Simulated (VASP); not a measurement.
# Ir (Pm-3m) in VASP: further runs

The runs below take Ir through relaxation of cell and atoms, single point, with PBEsol.

All numbers are computed with VASP 6.6.1; they aren't measurements. Logs are shortened: lines on timing, memory, paths and dates and some standing lists are left out, and cuts for length are marked.

**1. The cell of the first run**

The structure is cubic, space group Pm-3m (No. 221). The conventional cell has a = 2.354 Å, b = 2.354 Å, c = 2.354 Å, α = 90.00°, β = 90.00°, γ = 90.00°. Within 3.1 Å of Ir (site symmetry m-3m) lie 6 Ir at 2.35 Å.

This isn't the form of Ir at room conditions, which is fcc.

**2. Relaxation of cell and atoms, PBEsol, target pressure 72 GPa, at which the enthalpy is minimised**

File INCAR:

```
PREC = Accurate
ENCUT = 500
EDIFF = 1E-7
ISMEAR = -1
SIGMA = 0.05
LREAL = False
LASPH = True
NELM = 120
ALGO = Normal
ISIF = 3
LWAVE = False
LCHARG = False
GGA = PS
IBRION = 2
NSW = 60
EDIFFG = -0.005
PSTRESS = 720.0
GGA_COMPAT = False
NELMIN = 4
```

File KPOINTS:

```
Automatic mesh
0
Gamma
  16 16 16
```

File POSCAR:

```
Ir
1.0
    2.3537019246      0.0000000000      0.0000000000
    0.0000000000      2.3537019246      0.0000000000
    0.0000000000      0.0000000000      2.3537019246
Ir
1
Direct
    0.0000000000      0.0000000000      0.0000000000
```

Potentials or basis: VASP PAW PBE potentials, release 64 (Ir).

The run is started by

```bash
> cat potpaw_PBE.64/Ir/POTCAR > POTCAR
> mpirun -np 1 vasp_std > vasp.out
```

OUTCAR:

```text
PREC = Accurate
   ENCUT = 500
   EDIFF = 1E-7
   ISMEAR = -1
   LREAL = False
   LASPH = True
   NELM = 120
   ISIF = 3
   GGA = PS
   IBRION = 2
   NSW = 60
   EDIFFG = -0.005
   PSTRESS = 720.0
   NELMIN = 4

 ion  position               nearest neighbor table
   1  0.000  0.000  0.000-

  LATTYP: Found a simple cubic cell.
 ALAT       =     2.3537019246

  Lattice vectors:

 A1 = (   2.3537019246,   0.0000000000,   0.0000000000)
 A2 = (   0.0000000000,   2.3537019246,   0.0000000000)
 A3 = (   0.0000000000,   0.0000000000,   2.3537019246)

Analysis of symmetry for initial positions (statically):
=====================================================================
 Subroutine PRICEL returns:
 Original cell was already a primitive cell.

 Routine SETGRP: Setting up the symmetry group for a
 simple cubic supercell.

 Subroutine GETGRP returns: Found 48 space group operations
 (whereof 48 operations were pure point group operations)
 out of a pool of 48 trial point group operations.

The static configuration has the point symmetry O_h .

Analysis of symmetry for dynamics (positions and initial velocities):
=====================================================================
 Subroutine PRICEL returns:
 Original cell was already a primitive cell.

 Routine SETGRP: Setting up the symmetry group for a
 simple cubic supercell.

 Subroutine GETGRP returns: Found 48 space group operations
 (whereof 48 operations were pure point group operations)
 out of a pool of 48 trial point group operations.

The dynamic configuration has the point symmetry O_h .

 Subroutine INISYM returns: Found 48 space group operations
 (whereof 48 operations are pure point group operations),
 and found     1 'primitive' translations

----------------------------------------------------------------------------------------

                                     Primitive cell

  volume of cell :      13.0393

  direct lattice vectors                    reciprocal lattice vectors
     2.353701925  0.000000000  0.000000000     0.424862634  0.000000000  0.000000000
     0.000000000  2.353701925  0.000000000     0.000000000  0.424862634  0.000000000
     0.000000000  0.000000000  2.353701925     0.000000000  0.000000000  0.424862634

  length of vectors
     2.353701925  2.353701925  2.353701925     0.424862634  0.424862634  0.424862634

  position of ions in fractional coordinates (direct lattice)
     0.000000000  0.000000000  0.000000000

[... 91 lines left out ...]
   EFERMI_NEDOS =   21; number of points for ismear=-14 and -15
   IALGO  =     38    algorithm
   IMIX   =      4    mixing-type and parameters
     AMIX     =   0.40;   BMIX     =  1.00
     AMIX_MAG =   1.60;   BMIX_MAG =  1.00
  volume/ion in A,a.u.               =      13.04        87.99
  Fermi-wavevector in a.u.,A,eV,Ry     =   1.446786  2.734029 28.479563  2.093189
  Thomas-Fermi vector in A             =   2.564815
   LORBIT       =      0    0 simple, 1 ext, 2 COOP (PROOUT), +10 PAW based schemes
   GGA     = PS    functional components
   LHFCALC =     F    Hartree Fock is set to
   AEXX    =    0.0000 exact exchange contribution
   IVDW    =     0    specifies the selected vdW correction
   LEPSILON=     F    determine dielectric tensor
   LRPA    =     F    only Hartree local field effects (RPA)
 conjugate gradient relaxation of ions
 non-spin polarized calculation
  energy-cutoff  :      500.00
  volume of cell :       13.04
 maximum number of plane-waves:       342
 NGX is ok and might be reduce to    18

--------------------------------------- Ionic step        1  -------------------------------------------

 number of electron       8.9999998 magnetization

 Free energy of the ion-electron system (eV)
  ---------------------------------------------------
  ext. energy  EPLUGINS =         0.00000000
  ---------------------------------------------------
  free energy    TOTEN  =        -7.77295303 eV

  energy without entropy =       -7.76377142  energy(sigma->0) =       -7.76836222

------------------------ aborting loop because EDIFF is reached ----------------------------------------

  FORCE on cell =-STRESS in cart. coord.  units (eV):
  Direction    XX          YY          ZZ          XY          YZ          ZX
  --------------------------------------------------------------------------------------
  -------------------------------------------------------------------------------------
  Total        9.1237650      9.1237650      9.1237650      0.0000000      0.0000000     -0.0000000
  in kB     1121.0636855   1121.0636855   1121.0636855      0.0000000      0.0000000     -0.0000000
  external PRESSURE =     401.0636855 kB  Pullay stress =     720.0000000 kB
[... 24 lines left out ...]
--------------------------------------- Ionic step        2  -------------------------------------------

 number of electron       8.9999997 magnetization

 E-fermi :   4.9637     XC(G=0): -11.9330

 val. band max:        4.9445436213   @ k =   0.1875   0.1875   0.1250
 cond. band min:       4.9644699469   @ k =   0.4375   0.3125   0.2500
 fundamental gap:      0.0199263257
 Fermi energy:         4.9636583562

 k-point     1 :       0.0000    0.0000    0.0000
  band No.  band energies     occupation
      1      -2.7085      2.00000
      2       0.3594      2.00000
      3       0.3594      2.00000
      4       5.9166      0.00000
      5       5.9166      0.00000
      6       5.9166      0.00000
      7      19.3903      0.00000
      8      19.3903      0.00000
[... 322 lines left out ...]
  energy  without entropy=       -8.3023617487  energy(sigma->0) =       -8.30715342

  enthalpy is  TOTEN    =        -2.0050863411 eV   P V=        6.3068587546

[... ionic steps 4 to 15 ...]

--------------------------------------- Ionic step       16  -------------------------------------------

 number of electron       9.0000003 magnetization

------------------------ aborting loop because EDIFF is reached ----------------------------------------
[... 69 lines left out ...]
--------------------------------------- Ionic step       18  -------------------------------------------

 number of electron       9.0000003 magnetization

 Free energy of the ion-electron system (eV)
  ---------------------------------------------------
  ext. energy  EPLUGINS =         0.00000000
  ---------------------------------------------------
  free energy    TOTEN  =        -8.23307073 eV

  energy without entropy =       -8.22359880  energy(sigma->0) =       -8.22833477

 E-fermi :  10.4966     XC(G=0): -14.0602

 val. band max:       10.4875452166   @ k =   0.3750   0.2500   0.0625
 cond. band min:      10.5239463310   @ k =   0.5000   0.3125   0.1875
 fundamental gap:      0.0364011144
 Fermi energy:        10.4965950352

 k-point     1 :       0.0000    0.0000    0.0000
  band No.  band energies     occupation
      1      -0.6065      2.00000
      2       2.5951      2.00000
      3       2.5951      2.00000
      4      12.3630      0.00000
      5      12.3630      0.00000
      6      12.3630      0.00000
      7      27.4226      0.00000
      8      27.4226      0.00000
[... 285 lines left out ...]
  energy  without entropy=       -8.2235988042  energy(sigma->0) =       -8.22833477

  enthalpy is  TOTEN    =        -2.0095775632 eV   P V=        6.2234931700

 reached required accuracy - stopping structural energy minimisation
```

OSZICAR:

```text
N       E                     dE             d eps       ncg     rms          rms(c)
DAV:   1     0.432459695340E+02    0.43246E+02   -0.44606E+03  2664   0.998E+02
DAV:   2    -0.754899321951E+01   -0.50795E+02   -0.49753E+02  2664   0.211E+02
DAV:   3    -0.812136647378E+01   -0.57237E+00   -0.57169E+00  3632   0.301E+01
[... 122 lines left out ...]
       N       E                     dE             d eps       ncg     rms          rms(c)
DAV:   1    -0.823307169369E+01   -0.84371E-03   -0.32926E-05  2744   0.975E-02    0.126E-02
DAV:   2    -0.823307090432E+01    0.78937E-06   -0.17663E-06  3048   0.188E-02    0.432E-03
DAV:   3    -0.823307076557E+01    0.13875E-06   -0.36591E-07  1728   0.814E-03    0.796E-04
DAV:   4    -0.823307073320E+01    0.32376E-07   -0.29053E-08  1320   0.208E-03
  18 F= -.20095776E+01 E0= -.20048416E+01  d E =-.168535E-05
```

Run time: 2.1 min. Hardware: 1 thread of Intel Xeon 8481C, shared host; peak memory 0.14 GiB.

What came out:

| Quantity | Value |
| --- | --- |
| Free energy | -8.2331 eV |
| Relaxed volume | 13.85 Å³/atom |
| Relaxed cell | a = 2.401 Å, b = 2.401 Å, c = 2.401 Å, α = 90.00°, β = 90.00°, γ = 90.00° |
| Space group after relaxing (to 0.1 Å) | Pm-3m (No. 221) |
| Energy change on relaxing (the run minimises the enthalpy) | -460.1 meV/atom |
| Ionic steps | 18 |
| Pressure after relaxing | 72.0 GPa |
| Band gap on the k mesh | zero (an odd number of electrons rules out a gap without spin polarisation) |

Step by step:
```
step  energy change (eV)  largest force (eV/Å)  pressure (GPa)  volume (Å³)
   1              0.0000                0.0000          112.11        13.04
   2             -0.4609                0.0000          -33.82        20.22
   3             -0.5390                0.0000           64.35        14.03
   4             -0.4657                0.0000           71.47        13.86
   5             -0.4582                0.0000           72.18        13.84
   6             -0.4583                0.0000           72.18        13.84
   7             -0.4584                0.0000           72.17        13.85
   8             -0.4584                0.0000           72.16        13.85
   9             -0.4584                0.0000           72.16        13.85
  10             -0.4584                0.0000           72.16        13.85
  11             -0.4584                0.0000           72.16        13.85
  12             -0.4585                0.0000           72.16        13.85
  13             -0.4585                0.0000           72.16        13.85
  14             -0.4585                0.0000           72.15        13.85
  15             -0.4586                0.0000           72.14        13.85
  16             -0.4589                0.0000           72.13        13.85
  17             -0.4593                0.0000           72.09        13.85
  18             -0.4601                0.0000           72.01        13.85
```

Final structure:
```
Ir
1.0
     2.40143    0.00000    0.00000
     0.00000    2.40143    0.00000
     0.00000    0.00000    2.40143
Ir
1
Cartesian
  0.0000 0.0000 0.0000
```

Caveat: the cell is relaxed towards a set pressure, so the run minimises the enthalpy, not the energy; the PAW data sets were made with another functional, which shifts forces and pressure a little; spin-orbit coupling is left out, which moves the levels of the heavy elements.

**3. Single point, PBEsol**

This run uses another cell than the first one, of 13.82 Å³/atom.

File INCAR:

```
SYSTEM = Ir
PREC     = Accurate       ! precision mode
ENCUT    = 500            ! plane-wave cutoff, eV
EDIFF    = 1E-6           ! SCF threshold, eV
ISMEAR   = -1             ! smearing method
SIGMA    = 0.05           ! smearing width, eV
LREAL    = .FALSE.        ! projectors in reciprocal space
LASPH    = .TRUE.         ! aspherical terms in the spheres
NELM     = 120            ! most SCF steps
ALGO     = Normal         ! electronic algorithm
ISIF     = 2              ! what is computed and relaxed
LWAVE    = .FALSE.        ! write WAVECAR
LCHARG   = .FALSE.        ! write CHGCAR
GGA      = PS             ! functional
NBANDS   = 10             ! bands
GGA_COMPAT= .FALSE.
```

File KPOINTS:

```
Automatic mesh
0
G
  16 16 16
  0 0 0
```

File POSCAR:

```
Ir
1.0
    2.3998676394      0.0000000000      0.0000000000
    0.0000000000      2.3998676394      0.0000000000
    0.0000000000      0.0000000000      2.3998676394
Ir
1
Direct
    0.0000000000      0.0000000000      0.0000000000
```

Potentials or basis: VASP PAW PBE potentials, release 64 (Ir).

The run is started by

```bash
> cat potpaw_PBE.64/Ir/POTCAR > POTCAR
> mpirun -np 1 vasp_std > vasp.out
```

Wall time 15 s (1 thread of Intel Xeon 8481C, shared host); peak memory 0.14 GiB.

Results (log left out):

```yaml
Free_energy: -8.2214 eV
Pressure: 73.2 GPa
Band_gap_on_the_k_mesh: zero (an odd number of electrons rules out a gap without spin polarisation)
```

Levels at points of the mesh, in eV from the Fermi level:
| k point | band 2 | band 3 | band 4 | band 5 | band 6 | band 7 |
| --- | --- | --- | --- | --- | --- | --- |
| (0.00, 0.00, 0.00) | -7.92 | -7.92 | 1.87 | 1.87 | 1.87 | 16.94 |
| (0.50, 0.00, 0.00) | -6.94 | -2.03 | -2.03 | -1.72 | 2.28 | 7.83 |
| (0.50, 0.50, 0.00) | -6.03 | -1.27 | -1.27 | 4.69 | 4.85 | 4.85 |
| (0.50, 0.50, 0.50) | -7.06 | -7.06 | 4.98 | 4.98 | 8.28 | 12.85 |

Caveat: the cell stands under pressure; the PAW data sets were made with another functional, which shifts forces and pressure a little; spin-orbit coupling is left out, which moves the levels of the heavy elements.

**4. Relaxation of cell and atoms, PBEsol, target pressure 72 GPa, at which the enthalpy is minimised**

This run uses another cell than the first one, of 13.82 Å³/atom.

File INCAR:

```
PREC = Accurate ; ENCUT = 500
EDIFF = 1E-7 ; ISMEAR = -1
SIGMA = 0.05 ; LREAL = F
LASPH = T ; NELM = 120
ALGO = Normal ; ISIF = 3
LWAVE = F ; LCHARG = F
GGA = PS ; IBRION = 2
NSW = 32 ; EDIFFG = -0.005
PSTRESS = 720.0 ; GGA_COMPAT = F
NELMIN = 4
```

File KPOINTS:

```
Automatic mesh
0
Gamma
  16 16 16
```

File POSCAR:

```
Ir
1.0
    2.4000157370      0.0000000000      0.0000000000
    0.0000000000      2.4000157370      0.0000000000
    0.0000000000      0.0000000000      2.4000157370
Ir
1
Direct
    0.0000000000      0.0000000000      0.0000000000
```

The run is started by

```bash
> cat potpaw_PBE.64/Ir/POTCAR > POTCAR
> mpirun -np 1 vasp_std > vasp.out
```

It took 26 s on 1 thread of Intel Xeon (Emerald Rapids), shared host; peak memory 0.14 GiB.

Results (log left out):

| Property | Result |
| --- | --- |
| Free energy | -8.2338 eV |
| Relaxed volume | 13.85 Å³/atom |
| Relaxed cell | a = 2.401 Å, b = 2.401 Å, c = 2.401 Å, α = 90.00°, β = 90.00°, γ = 90.00° |
| Space group after relaxing (to 0.1 Å) | Pm-3m (No. 221) |
| Energy change on relaxing (the run minimises the enthalpy) | -11.3 meV/atom |
| Ionic steps | 3 |
| Pressure after relaxing | 72.0 GPa |
| Band gap on the k mesh | zero (an odd number of electrons rules out a gap without spin polarisation) |

Step by step:
```tsv
step	energy change (eV)	largest force (eV/Å)	pressure (GPa)	volume (Å³)
1	0.0000	0.0000	73.07	13.82
2	-0.0801	0.0000	65.33	14.01
3	-0.0113	0.0000	72.00	13.85
```

Final structure:
```xyz
1
Lattice="2.4015 0.0000 0.0000 0.0000 2.4015 0.0000 0.0000 0.0000 2.4015" Properties=species:S:1:pos:R:3 pbc="T T T"
Ir    0.0000    0.0000    0.0000
```

Levels at points of the mesh, in eV from the Fermi level:
| k point | band 1 | band 2 | band 3 | band 4 | band 5 | band 6 | band 7 | band 8 |
| --- | --- | --- | --- | --- | --- | --- | --- | --- |
| (0.00, 0.00, 0.00) | -11.10 | -7.90 | -7.90 | 1.87 | 1.87 | 1.87 | 16.93 | 16.93 |
| (0.50, 0.00, 0.00) | -7.68 | -6.92 | -2.02 | -2.02 | -1.72 | 2.27 | 7.81 | 16.37 |
| (0.50, 0.50, 0.00) | -8.71 | -6.02 | -1.27 | -1.27 | 4.68 | 4.85 | 4.85 | 14.75 |
| (0.50, 0.50, 0.50) | -7.04 | -7.04 | -7.04 | 4.96 | 4.96 | 8.29 | 12.83 | 12.83 |

Caveat: the cell is relaxed towards a set pressure, so the run minimises the enthalpy, not the energy; the PAW data sets were made with another functional, which shifts forces and pressure a little; spin-orbit coupling is left out, which moves the levels of the heavy elements.

**5. Overview**

```tsv
task	cell	gap on the mesh (eV)	pressure (GPa)
relaxation of cell and atoms	relaxed to 72 GPa from a = 2.354 Å, 1 atom	none	72.0
single point	a = 2.400 Å, 1 atom	none	73.2
relaxation of cell and atoms	relaxed to 72 GPa from a = 2.400 Å, 1 atom	none	72.0
```

Alike in all rows: level PBEsol; potentials or basis VASP PAW PBE potentials, release 64 (Ir); no spin polarisation; k mesh 16 × 16 × 16; cutoff (eV) 500; smearing fermi-dirac 0.05 eV.

Caveats: the PAW data sets were made with another functional, which shifts forces and pressure a little; spin-orbit coupling is left out, which moves the levels of the heavy elements; the cell is relaxed towards a set pressure, so the run minimises the enthalpy, not the energy (at least some runs); the cell stands under pressure (at least some runs).

Total energies depend on the potentials used, so only differences within one code and one set of settings carry meaning.

The gap in the log of VASP goes by the Fermi energy; the results here count the filled bands.